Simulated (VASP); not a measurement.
Input of a VASP 6.6.1 run:

The input INCAR:

```
ALGO = Normal
EDIFF = 1E-6
ENCUT = 520
GGA = PE
ISIF = 2
ISMEAR = -1
LASPH = T
LCHARG = F
LREAL = F
LWAVE = F
NBANDS = 10
NELM = 80
PREC = Accurate
SIGMA = 0.05
```

File KPOINTS:

```
k-points
0
Gamma
  14 14 14
```

POSCAR

```
Br
1.0
    3.1097296332      0.0000000000      0.0000000000
    0.0000000000      3.1097296332      0.0000000000
    0.0000000000      0.0000000000      3.1097296332
Br
1
Direct
    0.0000000000      0.0000000000      0.0000000000
```

Potentials or basis: VASP PAW PBE potentials, release 64 (Br).

Run with:

```console
$ cat potpaw_PBE.64/Br/POTCAR > POTCAR
$ mpirun -np 1 vasp_std > vasp.out
```

(1) Predict the band gap on the k mesh.

(2) Estimate the pressure.

Answers

(1) zero (an odd number of electrons rules out a gap without spin polarisation).

(2) -0.3 GPa.

Caveat: an odd number of electrons without spin polarisation forces a metal; a magnetic or distorted state may lie lower.

Cost: a run of the PBE single point behind this took 11 s (wall time) on one MPI rank of Intel Xeon 8481C. The host was shared with other jobs.
